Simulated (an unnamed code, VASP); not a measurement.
# MgO: VASP beside the unnamed code

```
Mg O
1.0
     2.10220    2.10220    0.00000
    -2.10220    2.10220    0.00000
     0.11892    0.11892    4.20440
Mg O
2 2
Direct
  0.00000 0.00000 0.00000
  0.50000 0.50000 0.50000
  0.50000 0.50000 0.00000
  0.00000 0.00000 0.50000
```

Change from the starting cell: shear of c along a, cell held, atoms relaxed: +4.0 %.

Alike in both runs: task single point; functional r2SCAN; k mesh 8 × 8 × 6; occupations gaussian, width 0.02 eV; no spin polarisation.

```csv
,VASP,unnamed code
version,VASP 6.6.1,unnamed code
potentials or method,"VASP PAW PBE potentials, release 64 (Mg_sv, O)","scalar-relativistic, plane waves, PAW"
plane-wave cutoff (eV),920,500
valence electrons in the cell,32,32
```

VASP gave:

* gap on the k mesh at the Fermi level (eV): 5.53
* least direct gap on the mesh (eV): 5.53
* pressure (GPa): 0.6
* traceless stress, the component that is largest in VASP (GPa): -4.43

Q: What did the unnamed code give for the same quantities?

A: gap on the k mesh at the Fermi level (eV): 5.51; least direct gap on the mesh (eV): 5.51; pressure (GPa): 0.0; traceless stress, the component that is largest in VASP (GPa): -4.42.

VASP's potentials were made for PBE, not for r2SCAN. With one functional, cell and mesh, what is left measures potentials, basis and numerics.

Run times:

- unnamed code: 9.1 s of wall time on 1 thread of an Intel Xeon Platinum 8259CL (Skylake/Cascade Lake), started by `dft run input.yaml --threads 1 --pin off --max-ram 2560MiB --backend cpu --events-out ev --progress --plain --runs-dir out`.

Each run was timed once on a host shared with other jobs, which can slow it. A run may also have computed things that aren't shown. The unnamed code was a development build. These times show the scale of the cost.
